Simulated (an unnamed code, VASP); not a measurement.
This is a calculation of BiS for VASP 6.6.1.

POSCAR

```
BiS
1.0
    2.1092708700      1.2177881000      3.5004874800
   -2.1092708700      1.2177881000      3.5004874800
    0.0000000000     -2.4355762100      3.5004874800
Bi S
1 1
Direct
    0.0000000000      0.0000000000      0.0000000000
    0.5000000000      0.5000000000      0.5000000000
```

INCAR.step1

```
PREC = Accurate
ENCUT = 520
EDIFF = 1E-5
ISMEAR = -1
SIGMA = 0.05
LREAL = F
LASPH = T
NELM = 80
ALGO = Normal
ISIF = 2
LWAVE = T
LCHARG = F
NBANDS = 18
GGA = PE
```

Contents of INCAR.step2:

```
PREC = Accurate
ENCUT = 520
EDIFF = 1E-6
ISMEAR = -1
SIGMA = 0.05
LREAL = F
LASPH = T
NELM = 80
ALGO = Normal
ISIF = 2
LWAVE = F
LCHARG = F
GGA = PE
LHFCALC = T
AEXX = 0.25
PRECFOCK = Normal
NBANDS = 18
ISTART = 1
```

File KPOINTS:

```
regular mesh
0
Gamma
  4 4 4
```

Potentials or basis: VASP PAW PBE potentials, release 64 (Bi_d, S).

Run with:

```sh
$ cat potpaw_PBE.64/Bi_d/POTCAR potpaw_PBE.64/S/POTCAR > POTCAR
$ cp INCAR.step1 INCAR
$ mpirun -np 1 vasp_std > vasp.out
$ cp INCAR.step2 INCAR
$ mpirun -np 1 vasp_std > vasp.out
```

Translate it to the unnamed code. Potentials there: unnamed-code PAW.

As run (the cutoff follows the program's own potentials):

The input input:

```
crystal:
  lattice:
    - [2.10927087, 1.2177881, 3.50048748]
    - [-2.10927087, 1.2177881, 3.50048748]
    - [0.0, -2.43557621, 3.50048748]
  atoms:
    - { symbol: Bi, position: [0.0, 0.0, 0.0] }
    - { symbol: S, position: [0.5, 0.5, 0.5] }
hamiltonian:
  xc: pbe0
  pseudopotentials: { kind: paw }
kpoints:
  mp_grid: { grid: [4, 4, 4] }
scf:
  occupations: { method: fermi_dirac, width: 0.05 }
output:
  forces: true
  stress: true
  eigenvalues: true
```

Both were run:

|  | VASP | unnamed code | unnamed code less VASP |
| --- | --- | --- | --- |
| gap on the k mesh at the Fermi level (eV) | none | none | - |
| pressure (GPa) | -3.8 | -3.4 | +0.38 |
| traceless stress, the component that is largest in VASP (GPa) | 0.06 | 0.07 | +0.005 |

A gap of «none» marks a metal or a gap that the smearing closes. The functional is the same, so the differences come from potentials, cutoffs and numerics.

The k mesh is coarse, so the values compare programs but aren't converged. Neither program's run includes spin-orbit coupling.

Run times:

- unnamed code: 7.9 s of wall time on 1 NVIDIA H100 GPU, with 2 threads of an AMD EPYC 7R13 (Zen 3).

Each time is that of a single run on a shared host, so it is rough. A run may also have computed things that aren't shown. The unnamed code was a development build. These times show the scale of the cost.
